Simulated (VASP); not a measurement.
# AlN (F-43m) in VASP: relaxation of cell and atoms with r2SCAN

Aim: the relaxation of cell and atoms of AlN with r2SCAN.

Everything below comes from runs of VASP 6.6.1. Logs are shortened: lines on timing, memory, paths and dates and some standing lists are left out, and cuts for length are marked.

**1. The cell of the first run**

Symmetry: F-43m, No. 216, cubic system. The conventional cell has a = 4.380 Å, b = 4.380 Å, c = 4.380 Å, α = 90.00°, β = 90.00°, γ = 90.00°. Within 2.5 Å of Al (site symmetry -43m) lie 4 N at 1.90 Å. N (site symmetry -43m) has 4 Al at 1.90 Å within 2.5 Å.

**2. Relaxation of cell and atoms, r2SCAN**

The input, POSCAR:

```
AlN
1.0
    0.0000000000      2.1900000000      2.1900000000
    2.1900000000      0.0000000000      2.1900000000
    2.1900000000      2.1900000000      0.0000000000
Al N
1 1
Direct
    0.0000000000      0.0000000000      0.0000000000
    0.2500000000      0.2500000000      0.2500000000
```

The input, INCAR.step1:

```
SYSTEM = AlN
PREC     = Accurate       ! precision mode
ENCUT    = 660            ! plane-wave cutoff, eV
ISMEAR   = 0              ! smearing method
SIGMA    = 0.02           ! smearing width, eV
LREAL    = .FALSE.        ! projectors in reciprocal space
LASPH    = .TRUE.         ! aspherical terms in the spheres
NELM     = 120            ! most SCF steps
GGA      = PE             ! functional
ALGO     = Normal         ! electronic algorithm
EDIFF    = 1E-5           ! SCF threshold, eV
LWAVE    = .TRUE.         ! write WAVECAR
LCHARG   = .FALSE.        ! write CHGCAR
GGA_COMPAT= .FALSE.      
IBRION   = 2              ! ionic algorithm
ISIF     = 3              ! what is computed and relaxed
EDIFFG   = -0.005         ! ionic threshold
NELMIN   = 4            
NSW      = 100            ! ionic steps
```

The input, INCAR.step2:

```
SYSTEM = AlN
PREC     = Accurate       ! precision mode
ENCUT    = 660            ! plane-wave cutoff, eV
EDIFF    = 1E-7           ! SCF threshold, eV
ISMEAR   = 0              ! smearing method
SIGMA    = 0.02           ! smearing width, eV
LREAL    = .FALSE.        ! projectors in reciprocal space
LASPH    = .TRUE.         ! aspherical terms in the spheres
NELM     = 120            ! most SCF steps
ALGO     = Normal         ! electronic algorithm
ISIF     = 3              ! what is computed and relaxed
LWAVE    = .FALSE.        ! write WAVECAR
LCHARG   = .FALSE.        ! write CHGCAR
METAGGA  = R2SCAN         ! meta-GGA
LMIXTAU  = .TRUE.       
IBRION   = 2              ! ionic algorithm
NSW      = 100            ! ionic steps
EDIFFG   = -0.002         ! ionic threshold
ISTART   = 1            
GGA_COMPAT= .FALSE.      
NELMIN   = 4
```

The input, KPOINTS:

```
regular mesh
0
G
  8 8 8
  0 0 0
```

Potentials or basis: VASP PAW PBE potentials, release 64 (Al, N).

Command:

```sh
cat potpaw_PBE.64/Al/POTCAR potpaw_PBE.64/N/POTCAR > POTCAR
cp INCAR.step1 INCAR
mpirun -np 1 vasp_std > vasp.out
cp INCAR.step2 INCAR
mpirun -np 1 vasp_std > vasp.out
```

OUTCAR:

```text
SYSTEM = AlN
   PREC = Accurate
   ENCUT = 660
   EDIFF = 1E-7
   ISMEAR = 0
   LREAL = .FALSE.
   LASPH = .TRUE.
   NELM = 120
   ISIF = 3
   METAGGA = R2SCAN
   IBRION = 2
   NSW = 100
   EDIFFG = -0.002
   ISTART = 1
   NELMIN = 4

 ion  position               nearest neighbor table
   1  0.000  0.000  0.000-   2 1.90   2 1.90   2 1.90   2 1.90
   2  0.250  0.250  0.250-   1 1.90   1 1.90   1 1.90   1 1.90

  LATTYP: Found a face centered cubic cell.
 ALAT       =     4.3800000000

  Lattice vectors:

 A1 = (   0.0000000000,   2.1900000000,   2.1900000000)
 A2 = (   2.1900000000,   0.0000000000,   2.1900000000)
 A3 = (   2.1900000000,   2.1900000000,   0.0000000000)

Analysis of symmetry for initial positions (statically):
=====================================================================
 Subroutine PRICEL returns:
 Original cell was already a primitive cell.

 Routine SETGRP: Setting up the symmetry group for a
 face centered cubic supercell.

 Subroutine GETGRP returns: Found 24 space group operations
 (whereof 24 operations were pure point group operations)
 out of a pool of 48 trial point group operations.

The static configuration has the point symmetry T_d .

Analysis of symmetry for dynamics (positions and initial velocities):
=====================================================================
 Subroutine PRICEL returns:
 Original cell was already a primitive cell.

 Routine SETGRP: Setting up the symmetry group for a
 face centered cubic supercell.

 Subroutine GETGRP returns: Found 24 space group operations
 (whereof 24 operations were pure point group operations)
 out of a pool of 48 trial point group operations.

The dynamic configuration has the point symmetry T_d .

 Subroutine INISYM returns: Found 24 space group operations
 (whereof 24 operations are pure point group operations),
 and found     1 'primitive' translations

----------------------------------------------------------------------------------------

                                     Primitive cell

  volume of cell :      21.0069

  direct lattice vectors                    reciprocal lattice vectors
     0.000000000  2.190000000  2.190000000    -0.228310502  0.228310502  0.228310502
     2.190000000  0.000000000  2.190000000     0.228310502 -0.228310502  0.228310502
     2.190000000  2.190000000  0.000000000     0.228310502  0.228310502 -0.228310502

  length of vectors
     3.097127702  3.097127702  3.097127702     0.395445390  0.395445390  0.395445390

  position of ions in fractional coordinates (direct lattice)
     0.000000000  0.000000000  0.000000000
     0.250000000  0.250000000  0.250000000

  ion indices of the primitive-cell ions
   primitive index   ion index
                 1           1
                 2           2

----------------------------------------------------------------------------------------

 KPOINTS: regular mesh

Automatic generation of k-mesh.
 Grid dimensions read from file:
 generate k-points for:    8    8    8

 Generating k-lattice:

  Cartesian coordinates                     Fractional coordinates (reciprocal lattice)
    -0.028538813  0.028538813  0.028538813     0.125000000  0.000000000  0.000000000
     0.028538813 -0.028538813  0.028538813     0.000000000  0.125000000  0.000000000
     0.028538813  0.028538813 -0.028538813     0.000000000  0.000000000  0.125000000

  Length of vectors
     0.049430674  0.049430674  0.049430674

  Shift w.r.t. Gamma in fractional coordinates (k-lattice)
     0.000000000  0.000000000  0.000000000

 Subroutine IBZKPT returns following result:
 ===========================================

 Found     29 irreducible k-points:

 Following reciprocal coordinates:
            Coordinates               Weight
  0.000000  0.000000  0.000000      1.000000
  0.125000  0.000000  0.000000      8.000000
  0.250000  0.000000  0.000000      8.000000
  0.375000  0.000000  0.000000      8.000000
  0.500000  0.000000  0.000000      4.000000
  0.125000  0.125000  0.000000      6.000000
[... 16 lines left out ...]
  0.500000  0.250000  0.125000     48.000000
 -0.375000  0.250000  0.125000     24.000000
 [... further k-points ...]
   k-points           NKPTS =     29   k-points in BZ     NKDIM =     29   number of bands    NBANDS=      8
   number of dos      NEDOS =    301   number of ions     NIONS =      2
   total plane-waves  NPLWV =  21952
   dimension x,y,z NGX =    28 NGY =   28 NGZ =   28
   dimension x,y,z NGXF=    56 NGYF=   56 NGZF=   56
   ions per type =               1   1
   NGX,Y,Z   is equivalent  to a cutoff of  15.03, 15.03, 15.03 a.u.
   NGXF,Y,Z  is equivalent  to a cutoff of  30.06, 30.06, 30.06 a.u.
 SYSTEM =  AlN
   PREC   = accura    normal or accurate (medium, high low for compatibility)
   ISTART =      1    job   : 0-new  1-cont  2-samecut
   ICHARG =      0    charge: 1-file 2-atom 10-const
   ISPIN  =      1    spin polarized calculation?
   LNONCOLLINEAR =      F non collinear calculations
   LSORBIT =      F    spin-orbit coupling
   LASPH  =      T    aspherical Exc in radial PAW
   ENCUT  =  660.0 eV  48.51 Ry    6.96 a.u.   6.49  6.49  6.49*2*pi/ulx,y,z
   NELM   =    120;   NELMIN=  4; NELMDL=  0     # of ELM steps
   EDIFF  = 0.1E-06   stopping-criterion for ELM
   LREAL  =      F    real-space projection
   EDIFFG = -.2E-02   stopping-criterion for IOM
   NSW    =    100    number of steps for IOM
   IBRION =      2    ionic relax: 0-MD 1-quasi-New 2-CG
   NFREE  =      1    steps in history (QN), initial steepest desc. (CG)
   ISIF   =      3    stress and relaxation
   ISYM   =      2    0-nonsym 1-usesym 2-fastsym
   POTIM  = 0.5000    time-step for ionic-motion
   TEBEG  =    0.0;   TEEND  =   0.0 temperature during run
   PSTRESS=    0.0 pullay stress
   NELECT =       8.0000    total number of electrons
   NUPDOWN=      -1.0000    fix difference up-down
   EMIN   =  10.00;   EMAX   =-10.00  energy-range for DOS
   EFERMI =   0.00;   METHOD = LEGACY
   ISMEAR =     0;   SIGMA  =   0.02  broadening in eV -4-tet -1-fermi 0-gaus
   EFERMI_NEDOS =   21; number of points for ismear=-14 and -15
   IALGO  =     38    algorithm
   IMIX   =      4    mixing-type and parameters
     AMIX     =   0.40;   BMIX     =  1.00
     AMIX_MAG =   1.60;   BMIX_MAG =  1.00
  volume/ion in A,a.u.               =      10.50        70.88
  Fermi-wavevector in a.u.,A,eV,Ry     =   1.186636  2.242416 19.158419  1.408104
  Thomas-Fermi vector in A             =   2.322804
   LORBIT       =      0    0 simple, 1 ext, 2 COOP (PROOUT), +10 PAW based schemes
   METAGGA = R2SCAN    functional components
   LHFCALC =     F    Hartree Fock is set to
   AEXX    =    0.0000 exact exchange contribution
   IVDW    =     0    specifies the selected vdW correction
   LEPSILON=     F    determine dielectric tensor
   LRPA    =     F    only Hartree local field effects (RPA)
 conjugate gradient relaxation of ions
 non-spin polarized calculation
 Gauss-broadening in eV      SIGMA  =   0.02
  energy-cutoff  :      660.00
  volume of cell :       21.01
 maximum number of plane-waves:       869
 NGX is ok and might be reduce to    28

--------------------------------------- Ionic step        1  -------------------------------------------

 number of electron       7.9999999 magnetization

 Free energy of the ion-electron system (eV)
  ---------------------------------------------------
  ext. energy  EPLUGINS =         0.00000000
  ---------------------------------------------------
  free energy    TOTEN  =       -19.17785889 eV

  energy without entropy =      -19.17785889  energy(sigma->0) =      -19.17785889

------------------------ aborting loop because EDIFF is reached ----------------------------------------

  FORCE on cell =-STRESS in cart. coord.  units (eV):
  Direction    XX          YY          ZZ          XY          YZ          ZX
  --------------------------------------------------------------------------------------
  -------------------------------------------------------------------------------------
  Total       -0.2383219     -0.2383219     -0.2383219      0.0000000     -0.0000000     -0.0000000
  in kB      -18.1765776    -18.1765776    -18.1765776      0.0000000     -0.0000000     -0.0000000
  external PRESSURE =     -18.1765776 kB  Pullay stress =       0.0000000 kB
[... 93 lines left out ...]
  energy  without entropy=      -19.1788557869  energy(sigma->0) =      -19.17885579

--------------------------------------- Ionic step        4  -------------------------------------------

 number of electron       7.9999999 magnetization

 Free energy of the ion-electron system (eV)
  ---------------------------------------------------
  ext. energy  EPLUGINS =         0.00000000
  ---------------------------------------------------
  free energy    TOTEN  =       -19.17885536 eV

  energy without entropy =      -19.17885536  energy(sigma->0) =      -19.17885536

 E-fermi :   5.8397     XC(G=0): -11.4205

 val. band max:        5.6973913970   @ k =   0.0000   0.0000   0.0000
 cond. band min:       9.6323528843   @ k =   0.5000   0.5000   0.0000
 fundamental gap:      3.9349614873
 Fermi energy:         5.8397449365

 k-point     1 :       0.0000    0.0000    0.0000
  band No.  band energies     occupation
      1     -10.0475      2.00000
      2       5.6974      2.00000
      3       5.6974      2.00000
      4       5.6974      2.00000
      5      10.5940      0.00000
      6      19.2235      0.00000
      7      19.2235      0.00000
      8      19.2235      0.00000
[... 243 lines left out ...]
 k-point    24 :      -0.3750    0.2500    0.1250
  band No.  band energies     occupation
      1      -7.7166      2.00000
      2       0.5264      2.00000
      3       3.4586      2.00000
      4       4.5742      2.00000
      5      13.5409      0.00000
      6      15.8240      0.00000
      7      18.8899      0.00000
      8      19.3323      0.00000

 [... further k-points ...]
[... 5 lines left out ...]
  --------------------------------------------------------------------------------------
  -------------------------------------------------------------------------------------
  Total       -0.0001737     -0.0001737     -0.0001737     -0.0000000      0.0000000     -0.0000000
  in kB       -0.0133656     -0.0133656     -0.0133656     -0.0000000      0.0000000     -0.0000000
  external PRESSURE =      -0.0133656 kB  Pullay stress =       0.0000000 kB
[... 17 lines left out ...]
  FREE ENERGIE OF THE ION-ELECTRON SYSTEM (eV)
  ---------------------------------------------------
  free  energy   TOTEN  =       -19.1788553630 eV

  energy  without entropy=      -19.1788553630  energy(sigma->0) =      -19.17885536

 reached required accuracy - stopping structural energy minimisation
```

It took 1.9 min on 1 thread of Intel Xeon 8481C, shared host; peak memory 0.16 GiB.

Results:

```yaml
Free_energy: -19.1789 eV
Relaxed_volume: 10.41 Å³/atom
Relaxed_cell: a = 3.088 Å, b = 3.088 Å, c = 3.088 Å, α = 60.00°, β = 60.00°, γ = 60.00°
Space_group_after_relaxing_to_0.1_Å: F-43m (No. 216)
Energy_gained_by_relaxing: 0.5 meV/atom
Ionic_steps: 4
Pressure_after_relaxing: 0.0 GPa
Band_gap_on_the_k_mesh: 3.94 eV (least direct gap 4.90 eV)
```

The path:
```
step  energy change (eV)  largest force (eV/Å)  pressure (GPa)  volume (Å³)
   1              0.0000                0.0000           -1.82        21.01
   2              0.0001                0.0000            1.86        20.65
   3             -0.0010                0.0000           -0.07        20.83
   4             -0.0010                0.0000            0.00        20.83
```

Final structure:
```
Al N
1.0
     0.00000    2.18366    2.18366
     2.18366    0.00000    2.18366
     2.18366    2.18366    0.00000
Al N
1 1
Direct
  0.00000 0.00000 0.00000
  0.25000 0.25000 0.25000
```

Levels at points of the mesh, in eV from the valence-band top:
```tsv
k point	band 2	band 3	band 4	band 5	band 6	band 7
(0.00, 0.00, 0.00)	0.00	0.00	0.00	4.90	13.53	13.53
(0.50, 0.00, 0.00)	-5.90	-0.49	-0.49	8.22	10.83	11.95
(0.50, 0.50, 0.00)	-4.95	-1.81	-1.81	3.94	9.48	15.21
```

Caveat: the PAW data sets were made with another functional, which shifts forces and pressure a little.
